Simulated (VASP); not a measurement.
Write the native input for VASP 6.6.1 that does the following.

| Quantity | Value |
| --- | --- |
| Task | single point |
| Functional | PBE |
| Potentials or basis | VASP PAW PBE potentials, release 64 (W_sv, Si) |
| Cutoff | 400 eV |
| k mesh | 10 × 10 × 1 |
| Occupations | gaussian, width 0.1 eV |
| Spin | no spin polarisation |
| Dipole correction | yes |
| Further INCAR settings | ALGO = Normal; EDIFF = 1e-06; NBANDS = 31; NELMDL = -8 |

The structure of SiW3 lies in POSCAR:

```
SiW3
1.0
    2.7571643582      0.0000000000      0.0000000000
   -0.9190547861      2.5994794860      0.0000000000
    0.0000000000      0.0000000000     19.8562161274
W Si
3 1
Direct
    0.5000000000      0.5000000000      0.2014482505
    0.0000000000      0.0000000000      0.3111437109
    0.5000000000      0.5000000000      0.4208362799
    0.6666666667      1.0000000000      0.5326152394
```

The input as run:

INCAR

```
SYSTEM = SiW3
ALGO = Normal
DIPOL = 0.5 0.5 0.367
EDIFF = 1E-6
ENCUT = 400
GGA = PE
GGA_COMPAT = .FALSE.
IDIPOL = 3
ISIF = 2
ISMEAR = 0
LASPH = .TRUE.
LCHARG = .FALSE.
LDIPOL = .TRUE.
LREAL = .FALSE.
LWAVE = .FALSE.
NBANDS = 31
NELM = 120
NELMDL = -8
PREC = Accurate
SIGMA = 0.1
```

KPOINTS

```
k-points
0
G
  10 10 1
  0 0 0
```

Potentials or basis: VASP PAW PBE potentials, release 64 (W_sv, Si).

Run with:

```console
$ cat potpaw_PBE.64/W_sv/POTCAR potpaw_PBE.64/Si/POTCAR > POTCAR
$ mpirun -np 1 vasp_std > vasp.out
```

It gave:

```json
{
  "Largest force": "0.888 eV/Å",
  "Band gap on the k mesh": "zero (band 23 reaches 3.02 eV, above the bottom of band 24 at 1.53 eV)"
}
```

Caveat: spin-orbit coupling is left out, which moves the levels of the heavy elements.

It took 5.6 min on 1 thread of Intel Xeon 6975P-C, with other jobs on the host, peak memory 0.27 GiB.
